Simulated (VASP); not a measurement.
# NbC (Niobocarbide) (Fm-3m) in VASP: further runs

Aim: see how the results for NbC (Niobocarbide) move with the level of theory and the settings. Levels: RPBE, revPBE, BLYP, PBE. Tasks: single point.

All numbers are computed with VASP 6.6.1; they aren't measurements. Logs are shortened: lines on timing, memory, paths and dates and some standing lists are left out, and cuts for length are marked.

## 1. The cell of the first run

Symmetry: Fm-3m, No. 225, cubic system. Conventional cell: a = 4.469 Å, b = 4.469 Å, c = 4.469 Å, α = 90.00°, β = 90.00°, γ = 90.00°. Within 3.0 Å of Nb (site symmetry m-3m) lie 6 C at 2.23 Å. C (site symmetry m-3m) has 6 Nb at 2.23 Å within 3.0 Å.

## 2. Single point, RPBE

INCAR reads:

```
SYSTEM = NbC
ALGO = Normal
EDIFF = 1E-6
ENCUT = 600
GGA = RP
GGA_COMPAT = .False.
ISIF = 2
ISMEAR = -1
LASPH = .True.
LCHARG = .False.
LREAL = .False.
LWAVE = .False.
NBANDS = 16
NELM = 120
PREC = Accurate
SIGMA = 0.05
```

KPOINTS reads:

```
k-points
0
Gamma
  10 10 10
  0 0 0
```

POSCAR reads:

```
NbC
1.0
    0.0000000000      2.2345500000      2.2345500000
    2.2345500000      0.0000000000      2.2345500000
    2.2345500000      2.2345500000      0.0000000000
Nb C
1 1
Direct
    0.0000000000      0.0000000000      0.0000000000
    0.5000000000      0.5000000000      0.5000000000
```

Potentials or basis: VASP PAW PBE potentials, release 64 (Nb_sv, C).

On the command line:

```sh
$ cat potpaw_PBE.64/Nb_sv/POTCAR potpaw_PBE.64/C/POTCAR > POTCAR
$ mpirun -np 1 vasp_std > vasp.out
```

OUTCAR:

```text
SYSTEM = NbC
   EDIFF = 1E-6
   ENCUT = 600
   GGA = RP
   ISIF = 2
   ISMEAR = -1
   LASPH = .True.
   LREAL = .False.
   NELM = 120
   PREC = Accurate

 ion  position               nearest neighbor table
   1  0.000  0.000  0.000-   2 2.23   2 2.23   2 2.23   2 2.23   2 2.23   2 2.23
   2  0.500  0.500  0.500-   1 2.23   1 2.23   1 2.23   1 2.23   1 2.23   1 2.23

  LATTYP: Found a face centered cubic cell.
 ALAT       =     4.4691000000

  Lattice vectors:

 A1 = (   0.0000000000,   2.2345500000,   2.2345500000)
 A2 = (   2.2345500000,   0.0000000000,   2.2345500000)
 A3 = (   2.2345500000,   2.2345500000,   0.0000000000)

Analysis of symmetry for initial positions (statically):
=====================================================================
 Subroutine PRICEL returns:
 Original cell was already a primitive cell.

 Routine SETGRP: Setting up the symmetry group for a
 face centered cubic supercell.

 Subroutine GETGRP returns: Found 48 space group operations
 (whereof 48 operations were pure point group operations)
 out of a pool of 48 trial point group operations.

The static configuration has the point symmetry O_h .

Analysis of symmetry for dynamics (positions and initial velocities):
=====================================================================
 Subroutine PRICEL returns:
 Original cell was already a primitive cell.

 Routine SETGRP: Setting up the symmetry group for a
 face centered cubic supercell.

 Subroutine GETGRP returns: Found 48 space group operations
 (whereof 48 operations were pure point group operations)
 out of a pool of 48 trial point group operations.

The dynamic configuration has the point symmetry O_h .

 Subroutine INISYM returns: Found 48 space group operations
 (whereof 48 operations are pure point group operations),
 and found     1 'primitive' translations

----------------------------------------------------------------------------------------

                                     Primitive cell

  volume of cell :      22.3152

  direct lattice vectors                    reciprocal lattice vectors
     0.000000000  2.234550000  2.234550000    -0.223758699  0.223758699  0.223758699
     2.234550000  0.000000000  2.234550000     0.223758699 -0.223758699  0.223758699
     2.234550000  2.234550000  0.000000000     0.223758699  0.223758699 -0.223758699

  length of vectors
     3.160130916  3.160130916  3.160130916     0.387561435  0.387561435  0.387561435

  position of ions in fractional coordinates (direct lattice)
     0.000000000  0.000000000  0.000000000
     0.500000000  0.500000000  0.500000000

  ion indices of the primitive-cell ions
   primitive index   ion index
                 1           1
                 2           2

----------------------------------------------------------------------------------------

 KPOINTS: k-points

Automatic generation of k-mesh.
 Grid dimensions read from file:
 generate k-points for:   10   10   10

 Generating k-lattice:

  Cartesian coordinates                     Fractional coordinates (reciprocal lattice)
    -0.022375870  0.022375870  0.022375870     0.100000000  0.000000000  0.000000000
     0.022375870 -0.022375870  0.022375870     0.000000000  0.100000000  0.000000000
     0.022375870  0.022375870 -0.022375870     0.000000000  0.000000000  0.100000000

  Length of vectors
     0.038756143  0.038756143  0.038756143

  Shift w.r.t. Gamma in fractional coordinates (k-lattice)
     0.000000000  0.000000000  0.000000000

 Subroutine IBZKPT returns following result:
 ===========================================

 Found     47 irreducible k-points:

 Following reciprocal coordinates:
            Coordinates               Weight
  0.000000  0.000000  0.000000      1.000000
  0.100000  0.000000  0.000000      8.000000
  0.200000  0.000000  0.000000      8.000000
  0.300000  0.000000  0.000000      8.000000
  0.400000  0.000000  0.000000      8.000000
  0.500000  0.000000  0.000000      4.000000
[... 16 lines left out ...]
  0.300000  0.300000  0.000000      6.000000
  0.400000  0.300000  0.000000     24.000000
 [... further k-points ...]
   k-points           NKPTS =     47   k-points in BZ     NKDIM =     47   number of bands    NBANDS=     16
   number of dos      NEDOS =    301   number of ions     NIONS =      2
   total plane-waves  NPLWV =  21952
   dimension x,y,z NGX =    28 NGY =   28 NGZ =   28
   dimension x,y,z NGXF=    56 NGYF=   56 NGZF=   56
   ions per type =               1   1
   NGX,Y,Z   is equivalent  to a cutoff of  14.73, 14.73, 14.73 a.u.
   NGXF,Y,Z  is equivalent  to a cutoff of  29.46, 29.46, 29.46 a.u.
 SYSTEM =  NbC
   PREC   = accura    normal or accurate (medium, high low for compatibility)
   ISTART =      0    job   : 0-new  1-cont  2-samecut
   ICHARG =      2    charge: 1-file 2-atom 10-const
   ISPIN  =      1    spin polarized calculation?
   LNONCOLLINEAR =      F non collinear calculations
   LSORBIT =      F    spin-orbit coupling
   LASPH  =      T    aspherical Exc in radial PAW
   ENCUT  =  600.0 eV  44.10 Ry    6.64 a.u.   6.31  6.31  6.31*2*pi/ulx,y,z
   NELM   =    120;   NELMIN=  2; NELMDL= -5     # of ELM steps
   EDIFF  = 0.1E-05   stopping-criterion for ELM
   LREAL  =      F    real-space projection
   EDIFFG = 0.1E-04   stopping-criterion for IOM
   NSW    =      0    number of steps for IOM
   IBRION =     -1    ionic relax: 0-MD 1-quasi-New 2-CG
   NFREE  =      0    steps in history (QN), initial steepest desc. (CG)
   ISIF   =      2    stress and relaxation
   ISYM   =      2    0-nonsym 1-usesym 2-fastsym
   POTIM  = 0.5000    time-step for ionic-motion
   TEBEG  =    0.0;   TEEND  =   0.0 temperature during run
   PSTRESS=    0.0 pullay stress
   NELECT =      17.0000    total number of electrons
   NUPDOWN=      -1.0000    fix difference up-down
   EMIN   =  10.00;   EMAX   =-10.00  energy-range for DOS
   EFERMI =   0.00;   METHOD = LEGACY
   ISMEAR =    -1;   SIGMA  =   0.05  broadening in eV -4-tet -1-fermi 0-gaus
   EFERMI_NEDOS =   21; number of points for ismear=-14 and -15
   IALGO  =     38    algorithm
   IMIX   =      4    mixing-type and parameters
     AMIX     =   0.40;   BMIX     =  1.00
     AMIX_MAG =   1.60;   BMIX_MAG =  1.00
  volume/ion in A,a.u.               =      11.16        75.30
  Fermi-wavevector in a.u.,A,eV,Ry     =   1.495172  2.825465 30.416346  2.235538
  Thomas-Fermi vector in A             =   2.607351
   LORBIT       =      0    0 simple, 1 ext, 2 COOP (PROOUT), +10 PAW based schemes
   GGA     = RP    functional components
   LHFCALC =     F    Hartree Fock is set to
   AEXX    =    0.0000 exact exchange contribution
   IVDW    =     0    specifies the selected vdW correction
   LEPSILON=     F    determine dielectric tensor
   LRPA    =     F    only Hartree local field effects (RPA)
 non-spin polarized calculation
  energy-cutoff  :      600.00
  volume of cell :       22.32
 maximum number of plane-waves:       757
 NGX is ok and might be reduce to    28
   NGX = 13   NGY = 13   NGZ = 13

 number of electron      17.0000001 magnetization

 Free energy of the ion-electron system (eV)
  ---------------------------------------------------
  ext. energy  EPLUGINS =         0.00000000
  ---------------------------------------------------
  free energy    TOTEN  =       -19.54796206 eV

  energy without entropy =      -19.54511642  energy(sigma->0) =      -19.54653924

 E-fermi :  12.6079     XC(G=0): -13.0295

 val. band max:       12.4981370607   @ k =  -0.4000   0.4000   0.1000
 cond. band min:      12.7739021981   @ k =  -0.2000   0.2000   0.0000
 fundamental gap:      0.2757651374
 Fermi energy:        12.6078551667

 k-point     1 :       0.0000    0.0000    0.0000
  band No.  band energies     occupation
      1     -43.1236      2.00000
      2     -18.8281      2.00000
      3     -18.8281      2.00000
      4     -18.8281      2.00000
      5      -0.8310      2.00000
      6      11.3641      2.00000
[... 8 lines left out ...]
     15      22.6615      0.00000
     16      34.8217      0.00000

 k-point     2 :       0.1000    0.0000    0.0000
  band No.  band energies     occupation
      1     -43.1135      2.00000
      2     -18.9132      2.00000
      3     -18.8360      2.00000
      4     -18.8360      2.00000
      5      -0.5800      2.00000
      6      10.3877      2.00000
[... 8 lines left out ...]
     15      23.2567      0.00000
     16      33.1309      0.00000

 k-point     3 :       0.2000    0.0000    0.0000
  band No.  band energies     occupation
      1     -43.0871      2.00000
      2     -19.1308      2.00000
      3     -18.8567      2.00000
      4     -18.8567      2.00000
      5       0.1162      2.00000
      6       8.8030      2.00000
[... 8 lines left out ...]
     15      24.5960      0.00000
     16      31.1021      0.00000

 k-point     4 :       0.3000    0.0000    0.0000
  band No.  band energies     occupation
      1     -43.0541      2.00000
      2     -19.3898      2.00000
      3     -18.8820      2.00000
      4     -18.8820      2.00000
      5       1.1110      2.00000
      6       7.2127      2.00000
[... 8 lines left out ...]
     15      25.8731      0.00000
     16      28.4356      0.00000

 k-point     5 :       0.4000    0.0000    0.0000
  band No.  band energies     occupation
      1     -43.0273      2.00000
      2     -19.5920      2.00000
      3     -18.9023      2.00000
      4     -18.9023      2.00000
      5       2.1885      2.00000
      6       5.8282      2.00000
[... 8 lines left out ...]
     15      26.1561      0.00000
     16      26.1561      0.00000

 k-point     6 :       0.5000    0.0000    0.0000
  band No.  band energies     occupation
      1     -43.0170      2.00000
      2     -19.6677      2.00000
      3     -18.9100      2.00000
      4     -18.9100      2.00000
      5       2.8170      2.00000
      6       5.1087      2.00000
[... 8 lines left out ...]
     15      25.1825      0.00000
     16      25.1825      0.00000

 k-point     7 :       0.1000    0.1000    0.0000
  band No.  band energies     occupation
      1     -43.1102      2.00000
      2     -18.9072      2.00000
      3     -18.8557      2.00000
      4     -18.8557      2.00000
      5      -0.5068      2.00000
      6       9.9030      2.00000
[... 8 lines left out ...]
     15      23.4603      0.00000
     16      32.8141      0.00000

 k-point     8 :       0.2000    0.1000    0.0000
  band No.  band energies     occupation
      1     -43.0892      2.00000
      2     -19.0683      2.00000
      3     -18.8858      2.00000
      4     -18.8696      2.00000
      5       0.0070      2.00000
      6       8.6076      2.00000
[... 8 lines left out ...]
     15      24.5810      0.00000
     16      30.7264      0.00000

 k-point     9 :       0.3000    0.1000    0.0000
  band No.  band energies     occupation
      1     -43.0584      2.00000
      2     -19.3058      2.00000
      3     -18.9148      2.00000
      4     -18.8946      2.00000
      5       0.8371      2.00000
      6       7.3945      2.00000
[... 8 lines left out ...]
     15      25.7055      0.00000
     16      28.6305      0.00000
[... 172 lines left out ...]
 k-point    19 :       0.5000    0.2000    0.0000
  band No.  band energies     occupation
      1     -43.0049      2.00000
      2     -19.5438      2.00000
      3     -19.0776      2.00000
      4     -18.9815      2.00000
      5       1.8331      2.00000
      6       6.3441      2.00000
[... 8 lines left out ...]
     15      25.7554      0.00000
     16      27.0731      0.00000

 k-point    20 :      -0.4000    0.2000    0.0000
  band No.  band energies     occupation
      1     -43.0027      2.00000
      2     -19.5492      2.00000
      3     -19.1220      2.00000
      4     -18.9528      2.00000
      5       2.0925      2.00000
      6       6.0390      2.00000
[... 8 lines left out ...]
     15      25.5458      0.00000
     16      26.9392      0.00000

 k-point    21 :      -0.3000    0.2000    0.0000
  band No.  band energies     occupation
      1     -43.0172      2.00000
      2     -19.4649      2.00000
      3     -19.1192      2.00000
      4     -18.9112      2.00000
      5       1.8662      2.00000
      6       6.2562      2.00000
[... 8 lines left out ...]
     15      25.3091      0.00000
     16      27.1545      0.00000

 k-point    22 :      -0.2000    0.2000    0.0000
  band No.  band energies     occupation
      1     -43.0427      2.00000
      2     -19.3422      2.00000
      3     -19.0481      2.00000
      4     -18.8725      2.00000
      5       1.2437      2.00000
      6       7.0137      2.00000
[... 8 lines left out ...]
     15      25.4746      0.00000
     16      27.2873      0.00000

 k-point    23 :       0.3000    0.3000    0.0000
  band No.  band energies     occupation
      1     -43.0311      2.00000
      2     -19.3298      2.00000
      3     -19.0160      2.00000
      4     -19.0160      2.00000
      5       0.7493      2.00000
      6       7.2483      2.00000
[... 8 lines left out ...]
     15      27.0173      0.00000
     16      27.8594      0.00000

 k-point    24 :       0.4000    0.3000    0.0000
  band No.  band energies     occupation
      1     -43.0098      2.00000
      2     -19.4345      2.00000
      3     -19.0716      2.00000
      4     -19.0458      2.00000
      5       0.8893      2.00000
      6       7.4598      2.00000
[... 8 lines left out ...]
     15      25.3767      0.00000
     16      28.0548      0.00000

 [... further k-points ...]
[... 5 lines left out ...]
  --------------------------------------------------------------------------------------
  -------------------------------------------------------------------------------------
  Total        0.8665681      0.8665681      0.8665681     -0.0000000     -0.0000000      0.0000000
  in kB       62.2175690     62.2175690     62.2175690     -0.0000000     -0.0000000      0.0000000
  external PRESSURE =      62.2175690 kB  Pullay stress =       0.0000000 kB

 VOLUME and BASIS-vectors are now :
 -----------------------------------------------------------------------------
  energy-cutoff  :      600.00
  volume of cell :       22.32
      direct lattice vectors                 reciprocal lattice vectors
     0.000000000  2.234550000  2.234550000    -0.223758699  0.223758699  0.223758699
     2.234550000  0.000000000  2.234550000     0.223758699 -0.223758699  0.223758699
     2.234550000  2.234550000  0.000000000     0.223758699  0.223758699 -0.223758699

 POSITION                                       TOTAL-FORCE (eV/Angst)
 -----------------------------------------------------------------------------------
      0.00000      0.00000      0.00000         0.000000     -0.000000     -0.000000
      2.23455      2.23455      2.23455        -0.000000      0.000000      0.000000
 -----------------------------------------------------------------------------------
    total drift:                               -0.000000      0.000000      0.000000

  FREE ENERGIE OF THE ION-ELECTRON SYSTEM (eV)
  ---------------------------------------------------
  free  energy   TOTEN  =       -19.5479620579 eV

  energy  without entropy=      -19.5451164162  energy(sigma->0) =      -19.54653924
```

Wall time 11 s (1 thread of Intel Xeon 6975P-C (Granite Rapids), shared host); peak memory 0.17 GiB.

Results:

| Quantity | Value |
| --- | --- |
| Free energy | -19.5480 eV |
| Pressure | 6.2 GPa |

Caveat: the PAW data sets were made with another functional, which shifts forces and pressure a little.

## 3. Single point, revPBE

INCAR reads:

```
PREC = Accurate ; ENCUT = 600
EDIFF = 1E-6 ; ISMEAR = -1
SIGMA = 0.05 ; LREAL = F
LASPH = T ; NELM = 120
ALGO = Normal ; ISIF = 2
LWAVE = F ; LCHARG = F
GGA = RE ; NBANDS = 16
GGA_COMPAT = F
```

KPOINTS reads:

```
regular mesh
0
Gamma
  10 10 10
```

POSCAR is that of step 2.

Potentials or basis: VASP PAW PBE potentials, release 64 (Nb_sv, C).

On the command line:

```sh
$ cat potpaw_PBE.64/Nb_sv/POTCAR potpaw_PBE.64/C/POTCAR > POTCAR
$ mpirun -np 1 vasp_std > vasp.out
```

Wall time 12 s (1 thread of Intel Xeon 6975P-C (Granite Rapids), shared host); peak memory 0.17 GiB.

The run converged. Its results:

| Quantity | Value |
| --- | --- |
| Free energy | -19.7358 eV |
| Pressure | 5.2 GPa |

Levels at points of the mesh, in eV from the Fermi level:
```tsv
k point	band 7	band 8	band 9	band 10	band 11	band 12
(0.00, 0.00, 0.00)	-1.24	-1.24	-0.15	-0.15	-0.15	0.41
(0.50, 0.00, 0.00)	-5.06	-5.06	2.20	2.20	3.64	5.84
(0.50, 0.50, 0.00)	-3.80	-1.25	-1.25	2.04	3.29	3.29
```

Caveat: the PAW data sets were made with another functional, which shifts forces and pressure a little.

## 4. Single point, BLYP

INCAR reads:

```
  AGGAC = 1.0
  AGGAX = 1.0
  ALDAC = 0.0
  ALDAX = 1.0
  ALGO = Normal
  EDIFF = 1E-6
  ENCUT = 600
  GGA = B5
  GGA_COMPAT = F
  ISIF = 2
  ISMEAR = -1
  LASPH = T
  LCHARG = F
  LREAL = F
  LWAVE = F
  NBANDS = 16
  NELM = 120
  PREC = Accurate
  SIGMA = 0.05
```

KPOINTS reads:

```
k-points
0
Gamma
  10 10 10
```

POSCAR is that of step 3.

On the command line:

```sh
$ cat potpaw_PBE.64/Nb_sv/POTCAR potpaw_PBE.64/C/POTCAR > POTCAR
$ mpirun -np 1 vasp_std > vasp.out
```

Wall time 17 s (1 thread of Intel Xeon 6975P-C (Granite Rapids), shared host); peak memory 0.16 GiB.

It converged, with:

```
Free energy : -18.4459 eV
Pressure    : 13.9 GPa
```

Levels at points of the mesh, in eV from the Fermi level:
| k point | band 5 | band 6 | band 7 | band 8 | band 9 | band 10 | band 11 | band 12 | band 13 | band 14 |
| --- | --- | --- | --- | --- | --- | --- | --- | --- | --- | --- |
| (0.00, 0.00, 0.00) | -13.25 | -1.23 | -1.23 | -1.23 | -0.20 | -0.20 | -0.20 | 0.40 | 0.40 | 7.91 |
| (0.50, 0.00, 0.00) | -9.69 | -7.33 | -5.05 | -5.05 | 2.11 | 2.11 | 3.55 | 6.24 | 8.83 | 8.83 |
| (0.50, 0.50, 0.00) | -12.01 | -3.98 | -3.64 | -1.24 | -1.24 | 1.99 | 3.18 | 3.18 | 6.42 | 10.23 |

Caveat: the PAW data sets were made with another functional, which shifts forces and pressure a little.

## 5. Single point, PBE

INCAR reads:

```
PREC     = Accurate       # precision mode
ENCUT    = 600            # plane-wave cutoff, eV
EDIFF    = 1E-6           # SCF threshold, eV
ISMEAR   = -1             # smearing method
SIGMA    = 0.04           # smearing width, eV
LREAL    = False          # projectors in reciprocal space
LASPH    = True           # aspherical terms in the spheres
NELM     = 120            # most SCF steps
ALGO     = Normal         # electronic algorithm
ISIF     = 2              # what is computed and relaxed
LWAVE    = False          # write WAVECAR
LCHARG   = False          # write CHGCAR
GGA      = PE             # functional
NBANDS   = 16             # bands
GGA_COMPAT= False
```

KPOINTS reads:

```
Automatic mesh
0
Gamma
  5 5 5
```

POSCAR is that of step 4.

On the command line:

```sh
$ cat potpaw_PBE.64/Nb_sv/POTCAR potpaw_PBE.64/C/POTCAR > POTCAR
$ mpirun -np 1 vasp_std > vasp.out
```

It took 4.2 s on 1 thread of Intel Xeon 6975P-C (Granite Rapids), shared host; peak memory 0.15 GiB.

Results (log left out):

* Free energy: -20.5617 eV
* Pressure: 2.6 GPa

Levels at points of the mesh, in eV from the Fermi level:
```csv
k point,band 6,band 7,band 8,band 9,band 10,band 11,band 12,band 13
"(0.00, 0.00, 0.00)",-1.14,-1.14,-1.14,-0.04,-0.04,-0.04,0.52,0.52
```

Caveat: the k points lie up to 0.49 Å⁻¹ apart.

## 6. Overview

```csv
level,k mesh,smearing,gap on the mesh (eV),pressure (GPa)
RPBE,10 × 10 × 10,fermi-dirac 0.05 eV,none,6.2
revPBE,10 × 10 × 10,fermi-dirac 0.05 eV,none,5.2
BLYP,10 × 10 × 10,fermi-dirac 0.05 eV,none,13.9
PBE,5 × 5 × 5,fermi-dirac 0.04 eV,none,2.6
```

Alike in all rows: task single point; potentials or basis VASP PAW PBE potentials, release 64 (Nb_sv, C); no spin polarisation; cell as given; cutoff (eV) 600.

Caveats: some runs use coarse meshes; the PAW data sets were made with another functional, which shifts forces and pressure a little (some runs).

Total energies depend on the potentials used, so only differences within one code and one set of settings carry meaning.
